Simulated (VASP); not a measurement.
# AlCo: single point with PBEsol

AlCo:

```
Al Co
1.0
     2.81940    0.00000    0.00000
     0.00000    2.81940    0.00000
     0.00000    0.00000    2.86169
Al Co
1 1
Direct
  0.00000 0.00000 0.00000
  0.50000 0.50000 0.50000
```

This cell differs from its parent crystal: strain +0.000 along x and y, +0.015 along z.

```
Program             : VASP 6.6.1
Task                : single point
Functional          : PBEsol
Potentials or basis : VASP PAW PBE potentials, release 64 (Al, Co)
Cutoff              : 520 eV
k mesh              : 16 × 16 × 16
Occupations         : gaussian, width 0.15 eV
Spin                : no spin polarisation
```

| Property | Result |
| --- | --- |
| Pressure | -2.1 GPa |
| Band gap on the k mesh | zero (bands 6 and 7 overlap by 2.61 eV) |

Stress tensor (GPa, compression positive):
```
-1.37  0.00  0.00
 0.00 -1.37  0.00
 0.00  0.00 -3.59
```

Levels at points of the mesh, in eV from the Fermi level:
| k point | band 4 | band 5 | band 6 | band 7 | band 8 | band 9 |
| --- | --- | --- | --- | --- | --- | --- |
| (0.00, 0.00, 0.00) | -0.83 | -0.83 | -0.78 | 5.71 | 6.25 | 6.25 |
| (0.50, 0.00, 0.00) | -1.79 | -1.68 | -0.71 | 0.24 | 8.45 | 10.38 |
| (0.50, 0.50, 0.00) | -2.62 | -1.56 | -1.56 | -0.21 | 2.57 | 3.72 |
| (0.00, 0.00, 0.50) | -1.68 | -1.68 | -0.67 | 0.10 | 8.46 | 10.84 |
| (0.50, 0.00, 0.50) | -2.67 | -1.48 | -1.47 | -0.26 | 2.43 | 3.58 |
| (0.50, 0.50, 0.50) | -0.23 | -0.17 | 2.35 | 2.41 | 2.41 | 4.33 |

Wall time 2.1 min on 1 thread of Intel Xeon 8259CL (shared host), peak memory 0.25 GiB.

Caveat: the cell differs from its parent crystal (strain +0.000 along x and y, +0.015 along z); the PAW data sets were made with another functional, which shifts forces and pressure a little; the run has no spin polarisation. Spin polarisation is off, so any magnetic state and its effect on volume and gap are missing.
